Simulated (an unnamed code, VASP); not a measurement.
Given: the input of a run of the unnamed code on Cl.

The input input.yaml:

```yaml
crystal:
  lattice:
    - [3.145, -2.25, 0.0]
    - [3.145, 2.25, 0.0]
    - [0.0, 0.0, 8.21]
  atoms:
    - { symbol: Cl, position: [0.37, 0.63, 0.4] }
    - { symbol: Cl, position: [0.13, 0.87, 0.9] }
    - { symbol: Cl, position: [0.63, 0.37, 0.6] }
    - { symbol: Cl, position: [0.87, 0.13, 0.1] }
hamiltonian:
  xc: pbe
  pseudopotentials: { kind: paw }
kpoints:
  mp_grid: { grid: [7, 7, 4] }
scf:
  occupations: { method: gaussian, width: 0.02 }
output:
  forces: true
  stress: true
  eigenvalues: true
```

Potentials or basis: unnamed-code PAW.

The run is started by

```console
$ dft run input.yaml --threads 2 --pin off --max-ram 5632MiB --backend cpu --events-out ev --progress --plain --runs-dir out
```

Task: Translate it to VASP 6.6.1. Potentials there: VASP PAW PBE potentials, release 64 (Cl).

Result: As run (the cutoff follows the program's own potentials):

Contents of INCAR:

```
SYSTEM = Cl
  PREC = Accurate
  ENCUT = 520
  EDIFF = 1E-6
  ISMEAR = 0
  SIGMA = 0.02
  LREAL = .FALSE.
  LASPH = .TRUE.
  NELM = 60
  ALGO = Normal
  ISIF = 2
  LWAVE = .FALSE.
  LCHARG = .FALSE.
  GGA = PE
  NBANDS = 22
```

Contents of KPOINTS:

```
regular mesh
0
G
  7 7 4
  0 0 0
```

Contents of POSCAR:

```
Cl
1.0
    3.1450000000     -2.2500000000      0.0000000000
    3.1450000000      2.2500000000      0.0000000000
    0.0000000000      0.0000000000      8.2100000000
Cl
4
Direct
    0.3700000000      0.6300000000      0.4000000000
    0.1300000000      0.8700000000      0.9000000000
    0.6300000000      0.3700000000      0.6000000000
    0.8700000000      0.1300000000      0.1000000000
```

Potentials or basis: VASP PAW PBE potentials, release 64 (Cl).

Run with:

```bash
$ cat potpaw_PBE.64/Cl/POTCAR > POTCAR
$ mpirun -np 1 vasp_std > vasp.out
```

Both were run:

|  | VASP | unnamed code | unnamed code less VASP |
| --- | --- | --- | --- |
| gap on the k mesh at the Fermi level (eV) | 2.54 | 2.49 | -0.047 |
| least direct gap on the mesh (eV) | 2.59 | 2.55 | -0.047 |
| pressure (GPa) | 0.3 | 0.7 | +0.38 |
| traceless stress, the component that is largest in VASP (GPa) | 0.91 | 0.60 | -0.312 |
| rms of the force components (eV/Å) | 0.101 | 0.056 | -0.0444 |

Atom by atom the forces differ by 0.106 eV/Å (rms over components).

Noted on the unnamed code's run: odd divisions of the mesh miss points on the zone boundary, where band edges often lie, so the gap on the mesh can be too wide.

Time and hardware:

- unnamed code: 6.6 s of wall time on 2 threads of an Intel Xeon at 2.5 GHz (Skylake/Cascade Lake), started by `dft run input.yaml --threads 2 --pin off --max-ram 5632MiB --backend cpu --events-out ev --progress --plain --runs-dir out`.

Each time is that of a single run on a shared host, so it is rough. A run may also have computed things that aren't shown. The unnamed code was a development build. These times show the scale of the cost.
